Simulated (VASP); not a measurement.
# Ca2Ta (Fd-3m) in VASP: notebook

Ca2Ta is run at these levels: PBE; tasks: single point, relaxation of cell and atoms.

Everything below comes from runs of VASP 6.6.1. Logs are shortened: lines on timing, memory, paths and dates and some standing lists are left out, and cuts for length are marked.

**1. The cell of the first run**

It takes space group Fd-3m (No. 227, cubic). Conventional cell: a = 8.387 Å, b = 8.387 Å, c = 8.387 Å, α = 90.00°, β = 90.00°, γ = 90.00°. Within 3.9 Å of Ca (site symmetry -3m) lie 6 Ca at 2.97 Å and 6 Ta at 3.48 Å. Ta (site symmetry -43m) has 12 Ca at 3.48 Å and 4 Ta at 3.63 Å within 4.6 Å.

**2. Single point, PBE**

Input file INCAR:

```
SYSTEM = Ca2Ta
PREC = Accurate
ENCUT = 520
EDIFF = 1E-7
ISMEAR = 0
SIGMA = 0.1
LREAL = .False.
LASPH = .True.
NELM = 60
ALGO = Normal
ISIF = 2
LWAVE = .False.
LCHARG = .False.
GGA = PE
NBANDS = 40
```

Input file KPOINTS:

```
Automatic mesh
0
Gamma
  4 4 4
  0 0 0
```

Input file POSCAR:

```
Ca2Ta
1.0
    0.0000000000      4.1935053131      4.1935053131
    4.1935053131      0.0000000000      4.1935053131
    4.1935053131      4.1935053131      0.0000000000
Ca Ta
4 2
Direct
    0.6250000000      0.6250000000      0.6250000000
    0.1250000000      0.6250000000      0.6250000000
    0.6250000000      0.6250000000      0.1250000000
    0.6250000000      0.1250000000      0.6250000000
    0.0000000000      0.0000000000      0.0000000000
    0.2500000000      0.2500000000      0.2500000000
```

Potentials or basis: VASP PAW PBE potentials, release 64 (Ca_sv, Ta_pv).

Launch:

```sh
cat potpaw_PBE.64/Ca_sv/POTCAR potpaw_PBE.64/Ta_pv/POTCAR > POTCAR
mpirun -np 1 vasp_std > vasp.out
```

OUTCAR:

```text
SYSTEM = Ca2Ta
   PREC = Accurate
   ENCUT = 520
   EDIFF = 1E-7
   ISMEAR = 0
   LREAL = .False.
   LASPH = .True.
   NELM = 60
   ISIF = 2
   GGA = PE

 ion  position               nearest neighbor table
   1  0.625  0.625  0.625-   2 2.97   3 2.97   4 2.97   3 2.97   4 2.97   2 2.97
   2  0.125  0.625  0.625-   1 2.97   3 2.97   4 2.97   1 2.97   3 2.97   4 2.97
   3  0.625  0.625  0.125-   1 2.97   1 2.97   2 2.97   4 2.97   4 2.97   2 2.97
   4  0.625  0.125  0.625-   1 2.97   3 2.97   1 2.97   2 2.97   3 2.97   2 2.97
   5  0.000  0.000  0.000-
   6  0.250  0.250  0.250-

  LATTYP: Found a face centered cubic cell.
 ALAT       =     8.3870106262

  Lattice vectors:

 A1 = (   0.0000000000,   4.1935053131,   4.1935053131)
 A2 = (   4.1935053131,   0.0000000000,   4.1935053131)
 A3 = (   4.1935053131,   4.1935053131,   0.0000000000)

Analysis of symmetry for initial positions (statically):
=====================================================================
 Subroutine PRICEL returns:
 Original cell was already a primitive cell.

 Routine SETGRP: Setting up the symmetry group for a
 face centered cubic supercell.

 Subroutine GETGRP returns: Found 48 space group operations
 (whereof 24 operations were pure point group operations)
 out of a pool of 48 trial point group operations.

The static configuration has the point symmetry T_d .
 The point group associated with its full space group is O_h .

Analysis of symmetry for dynamics (positions and initial velocities):
=====================================================================
 Subroutine PRICEL returns:
 Original cell was already a primitive cell.

 Routine SETGRP: Setting up the symmetry group for a
 face centered cubic supercell.

 Subroutine GETGRP returns: Found 48 space group operations
 (whereof 24 operations were pure point group operations)
 out of a pool of 48 trial point group operations.

The dynamic configuration has the point symmetry T_d .
 The point group associated with its full space group is O_h .

 Subroutine INISYM returns: Found 48 space group operations
 (whereof 24 operations are pure point group operations),
 and found     1 'primitive' translations

----------------------------------------------------------------------------------------

                                     Primitive cell

  volume of cell :     147.4897

  direct lattice vectors                    reciprocal lattice vectors
     0.000000000  4.193505313  4.193505313    -0.119231994  0.119231994  0.119231994
     4.193505313  0.000000000  4.193505313     0.119231994 -0.119231994  0.119231994
     4.193505313  4.193505313  0.000000000     0.119231994  0.119231994 -0.119231994

  length of vectors
     5.930512088  5.930512088  5.930512088     0.206515871  0.206515871  0.206515871

  position of ions in fractional coordinates (direct lattice)
     0.625000000  0.625000000  0.625000000
     0.125000000  0.625000000  0.625000000
     0.625000000  0.625000000  0.125000000
     0.625000000  0.125000000  0.625000000
     0.000000000  0.000000000  0.000000000
     0.250000000  0.250000000  0.250000000

  ion indices of the primitive-cell ions
   primitive index   ion index
                 1           1
                 2           2
                 3           3
                 4           4
                 5           5
                 6           6

----------------------------------------------------------------------------------------

 KPOINTS: Automatic mesh

Automatic generation of k-mesh.
 Grid dimensions read from file:
 generate k-points for:    4    4    4

 Generating k-lattice:

  Cartesian coordinates                     Fractional coordinates (reciprocal lattice)
    -0.029807998  0.029807998  0.029807998     0.250000000  0.000000000  0.000000000
     0.029807998 -0.029807998  0.029807998     0.000000000  0.250000000  0.000000000
     0.029807998  0.029807998 -0.029807998     0.000000000  0.000000000  0.250000000

  Length of vectors
     0.051628968  0.051628968  0.051628968

  Shift w.r.t. Gamma in fractional coordinates (k-lattice)
     0.000000000  0.000000000  0.000000000

 Subroutine IBZKPT returns following result:
 ===========================================

 Found      8 irreducible k-points:

 Following reciprocal coordinates:
            Coordinates               Weight
  0.000000  0.000000  0.000000      1.000000
  0.250000  0.000000  0.000000      8.000000
  0.500000  0.000000  0.000000      4.000000
  0.250000  0.250000  0.000000      6.000000
  0.500000  0.250000  0.000000     24.000000
 -0.250000  0.250000  0.000000     12.000000
  0.500000  0.500000  0.000000      3.000000
 -0.250000  0.500000  0.250000      6.000000
   k-points           NKPTS =      8   k-points in BZ     NKDIM =      8   number of bands    NBANDS=     40
   number of dos      NEDOS =    301   number of ions     NIONS =      6
   total plane-waves  NPLWV = 110592
   dimension x,y,z NGX =    48 NGY =   48 NGZ =   48
   dimension x,y,z NGXF=    96 NGYF=   96 NGZF=   96
   ions per type =               4   2
   NGX,Y,Z   is equivalent  to a cutoff of  13.46, 13.46, 13.46 a.u.
   NGXF,Y,Z  is equivalent  to a cutoff of  26.91, 26.91, 26.91 a.u.
 SYSTEM =  Ca2Ta
   PREC   = accura    normal or accurate (medium, high low for compatibility)
   ISTART =      0    job   : 0-new  1-cont  2-samecut
   ICHARG =      2    charge: 1-file 2-atom 10-const
   ISPIN  =      1    spin polarized calculation?
   LNONCOLLINEAR =      F non collinear calculations
   LSORBIT =      F    spin-orbit coupling
   LASPH  =      T    aspherical Exc in radial PAW
   ENCUT  =  520.0 eV  38.22 Ry    6.18 a.u.  11.03 11.03 11.03*2*pi/ulx,y,z
   NELM   =     60;   NELMIN=  2; NELMDL= -5     # of ELM steps
   EDIFF  = 0.1E-06   stopping-criterion for ELM
   LREAL  =      F    real-space projection
   EDIFFG = 0.1E-05   stopping-criterion for IOM
   NSW    =      0    number of steps for IOM
   IBRION =     -1    ionic relax: 0-MD 1-quasi-New 2-CG
   NFREE  =      0    steps in history (QN), initial steepest desc. (CG)
   ISIF   =      2    stress and relaxation
   ISYM   =      2    0-nonsym 1-usesym 2-fastsym
   POTIM  = 0.5000    time-step for ionic-motion
   TEBEG  =    0.0;   TEEND  =   0.0 temperature during run
   PSTRESS=    0.0 pullay stress
   NELECT =      62.0000    total number of electrons
   NUPDOWN=      -1.0000    fix difference up-down
   EMIN   =  10.00;   EMAX   =-10.00  energy-range for DOS
   EFERMI =   0.00;   METHOD = LEGACY
   ISMEAR =     0;   SIGMA  =   0.10  broadening in eV -4-tet -1-fermi 0-gaus
   EFERMI_NEDOS =   21; number of points for ismear=-14 and -15
   IALGO  =     38    algorithm
   IMIX   =      4    mixing-type and parameters
     AMIX     =   0.40;   BMIX     =  1.00
     AMIX_MAG =   1.60;   BMIX_MAG =  1.00
  volume/ion in A,a.u.               =      24.58       165.88
  Fermi-wavevector in a.u.,A,eV,Ry     =   1.226361  2.317486 20.462623  1.503960
  Thomas-Fermi vector in A             =   2.361364
   LORBIT       =      0    0 simple, 1 ext, 2 COOP (PROOUT), +10 PAW based schemes
   GGA     = PE    functional components
   LHFCALC =     F    Hartree Fock is set to
   AEXX    =    0.0000 exact exchange contribution
   IVDW    =     0    specifies the selected vdW correction
   LEPSILON=     F    determine dielectric tensor
   LRPA    =     F    only Hartree local field effects (RPA)
 non-spin polarized calculation
 Gauss-broadening in eV      SIGMA  =   0.10
  energy-cutoff  :      520.00
  volume of cell :      147.49
 maximum number of plane-waves:      3996
 NGX is ok and might be reduce to    48

 number of electron      62.0000007 magnetization

 Free energy of the ion-electron system (eV)
  ---------------------------------------------------
  ext. energy  EPLUGINS =         0.00000000
  ---------------------------------------------------
  free energy    TOTEN  =       -22.50441352 eV

  energy without entropy =      -22.42260937  energy(sigma->0) =      -22.46351145

 E-fermi :   3.9812     XC(G=0): -10.1194

 val. band max:        3.9360822264   @ k =   0.5000   0.0000   0.0000
 cond. band min:       4.0089165283   @ k =   0.5000   0.2500   0.0000
 fundamental gap:      0.0728343019
 Fermi energy:         3.9811691555

 k-point     1 :       0.0000    0.0000    0.0000
  band No.  band energies     occupation
      1     -36.8360      2.00000
      2     -36.5728      2.00000
      3     -36.5728      2.00000
      4     -36.5728      2.00000
      5     -30.7086      2.00000
      6     -30.7086      2.00000
[... 32 lines left out ...]
     39       6.3286      0.00000
     40       6.3286      0.00000

 k-point     2 :       0.2500    0.0000    0.0000
  band No.  band energies     occupation
      1     -36.8093      2.00000
      2     -36.6013      2.00000
      3     -36.5729      2.00000
      4     -36.5729      2.00000
      5     -30.7103      2.00000
      6     -30.7103      2.00000
[... 32 lines left out ...]
     39       6.2323      0.00000
     40       6.3247      0.00000

 k-point     3 :       0.5000    0.0000    0.0000
  band No.  band energies     occupation
      1     -36.7719      2.00000
      2     -36.6405      2.00000
      3     -36.5730      2.00000
      4     -36.5730      2.00000
      5     -30.7118      2.00000
      6     -30.7118      2.00000
[... 32 lines left out ...]
     39       5.7515      0.00000
     40       5.7515      0.00000

 k-point     4 :       0.2500    0.2500    0.0000
  band No.  band energies     occupation
      1     -36.7986      2.00000
      2     -36.6124      2.00000
      3     -36.5731      2.00000
      4     -36.5731      2.00000
      5     -30.7118      2.00000
      6     -30.7118      2.00000
[... 32 lines left out ...]
     39       6.1466      0.00000
     40       6.4380      0.00000

 k-point     5 :       0.5000    0.2500    0.0000
  band No.  band energies     occupation
      1     -36.7529      2.00000
      2     -36.6598      2.00000
      3     -36.5732      2.00000
      4     -36.5732      2.00000
      5     -30.7137      2.00000
      6     -30.7132      2.00000
[... 32 lines left out ...]
     39       5.9267      0.00000
     40       5.9477      0.00000

 k-point     6 :      -0.2500    0.2500    0.0000
  band No.  band energies     occupation
      1     -36.7719      2.00000
      2     -36.6403      2.00000
      3     -36.5732      2.00000
      4     -36.5730      2.00000
      5     -30.7133      2.00000
      6     -30.7117      2.00000
[... 32 lines left out ...]
     39       6.1200      0.00000
     40       6.1222      0.00000

 k-point     7 :       0.5000    0.5000    0.0000
  band No.  band energies     occupation
      1     -36.7066      2.00000
      2     -36.7066      2.00000
      3     -36.5733      2.00000
      4     -36.5733      2.00000
      5     -30.7145      2.00000
      6     -30.7145      2.00000
[... 32 lines left out ...]
     39       6.1085      0.00000
     40       6.1085      0.00000

 k-point     8 :      -0.2500    0.5000    0.2500
  band No.  band energies     occupation
      1     -36.7066      2.00000
      2     -36.7066      2.00000
      3     -36.5733      2.00000
      4     -36.5733      2.00000
      5     -30.7142      2.00000
      6     -30.7142      2.00000
[... 32 lines left out ...]
     39       5.7949      0.00000
     40       5.7949      0.00000

------------------------ aborting loop because EDIFF is reached ----------------------------------------

  FORCE on cell =-STRESS in cart. coord.  units (eV):
  Direction    XX          YY          ZZ          XY          YZ          ZX
  --------------------------------------------------------------------------------------
  -------------------------------------------------------------------------------------
  Total        4.4252585      4.4252585      4.4252585      0.0000000     -0.0000000     -0.0000000
  in kB       48.0714966     48.0714966     48.0714966      0.0000000     -0.0000000     -0.0000000
  external PRESSURE =      48.0714966 kB  Pullay stress =       0.0000000 kB

 VOLUME and BASIS-vectors are now :
 -----------------------------------------------------------------------------
  energy-cutoff  :      520.00
  volume of cell :      147.49
      direct lattice vectors                 reciprocal lattice vectors
     0.000000000  4.193505313  4.193505313    -0.119231994  0.119231994  0.119231994
     4.193505313  0.000000000  4.193505313     0.119231994 -0.119231994  0.119231994
     4.193505313  4.193505313  0.000000000     0.119231994  0.119231994 -0.119231994

 POSITION                                       TOTAL-FORCE (eV/Angst)
 -----------------------------------------------------------------------------------
      5.24188      5.24188      5.24188         0.000000      0.000000      0.000000
      5.24188      3.14513      3.14513         0.000000      0.000000      0.000000
      3.14513      3.14513      5.24188         0.000000      0.000000      0.000000
      3.14513      5.24188      3.14513         0.000000      0.000000      0.000000
      0.00000      0.00000      0.00000        -0.000000      0.000000     -0.000000
      2.09675      2.09675      2.09675         0.000000     -0.000000      0.000000
 -----------------------------------------------------------------------------------
    total drift:                                0.000000      0.000000     -0.000000

  FREE ENERGIE OF THE ION-ELECTRON SYSTEM (eV)
  ---------------------------------------------------
  free  energy   TOTEN  =       -22.5044135223 eV

  energy  without entropy=      -22.4226093718  energy(sigma->0) =      -22.46351145
```

Run time: 47 s. Hardware: 1 thread of Intel Xeon 6975P-C (Granite Rapids), shared host; peak memory 0.33 GiB.

Results:

| Property | Result |
| --- | --- |
| Free energy | -22.5044 eV |
| Pressure | 4.8 GPa |
| Band gap on the k mesh | zero (bands 31 and 32 overlap by 0.37 eV) |

Caveat: the cell stands under pressure; spin-orbit coupling is left out, which moves the levels of the heavy elements.

[end of part 1 of 3]

The gap in the log of VASP goes by the Fermi energy; the results here count the filled bands.